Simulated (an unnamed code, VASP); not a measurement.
One calculation of Ni, two programs

File INCAR:

```
SYSTEM = Ni
ALGO = Normal ; EDIFF = 1E-7
EDIFFG = -0.01 ; ENCUT = 600
GGA = RE ; IBRION = 2
ISIF = 3 ; ISMEAR = -1
ISPIN = 2 ; LASPH = .TRUE.
LCHARG = .FALSE. ; LMAXMIX = 4
LORBIT = 11 ; LREAL = .FALSE.
LWAVE = .FALSE. ; MAGMOM = 0.8 0.8 0.8
NELM = 150 ; NSW = 80
PREC = Accurate ; SIGMA = 0.05
```

File KPOINTS:

```
k-points
0
G
  9 9 13
  0 0 0
```

The input POSCAR:

```
Ni
1.0
    3.9540713024      0.0000000000      0.0000000000
   -1.9770356512      3.4243261962      0.0000000000
    0.0000000000      0.0000000000      2.4238457083
Ni
3
Direct
    0.0000000000      0.0000000000      0.0000000000
    0.3333333333      0.6666666667      0.5000000000
    0.6666666667      0.3333333333      0.5000000000
```

Input for the unnamed code:

```yaml
crystal:
  lattice:
    - [3.9540713024, 0.0, 0.0]
    - [-1.9770356512, 3.4243261962, 0.0]
    - [0.0, 0.0, 2.4238457083]
  atoms:
    - { symbol: Ni, position: [0.0, 0.0, 0.0], spin: 0.8 }
    - { symbol: Ni, position: [0.3333333333, 0.6666666667, 0.5], spin: 0.8 }
    - { symbol: Ni, position: [0.6666666667, 0.3333333333, 0.5], spin: 0.8 }
hamiltonian:
  xc: revpbe
  pseudopotentials:
    kind: paw
    paw:
      Ni: "pseudopotentials/Ni.paw"
basis:
  ecutwfc: 420
  fft_grid_basis: typed
kpoints:
  mp_grid: { grid: [9, 9, 13], shift: [0, 0, 0] }
magnetization:
  spin_polarized: true
scf:
  occupations: { method: fermi_dirac, width: 0.05 }
relax:
  max_steps: 60
  f_tol: 0.01
  cell: {}
```

Alike in both runs: task relaxation of cell and atoms; functional revPBE; k mesh 9 × 9 × 13; occupations fermi-dirac, width 0.05 eV; collinear spin.

```csv
,VASP,unnamed code
version,VASP 6.6.1,unnamed code
potentials or method,"VASP PAW PBE potentials, release 64 (Ni)","plane waves (420 eV) with PAW, scalar-relativistic"
plane-wave cutoff (eV),600,420
valence electrons in the cell,30,54
```

|  | VASP | unnamed code | unnamed code less VASP |
| --- | --- | --- | --- |
| net moment per atom (μB) | 0.65 | 0.66 | +0.011 |
| size of the moment on the site where the two differ most (μB) | 0.68 | 0.72 | +0.042 |
| relaxed volume (Å³/atom) | 11.37 | 11.36 | -0.009 |
| relaxed length of the cell vector where the two differ most in proportion (Å) | 4.021 | 4.019 | -0.0024 |

VASP's potentials were made for PBE, not for revPBE. Site moments also hang on the region over which each program counts them. VASP's potentials hold 30 valence electrons a cell and the unnamed code's 54, so a difference there can come from the potentials and not from the codes.

Cost of the runs:

- unnamed code: 33 s of wall time on 2 threads of an Arm Neoverse V2.

Each run was timed once on a host shared with other jobs, which can slow it. The unnamed code's time covers its whole relaxation, of 5 steps. The unnamed code was a development build.
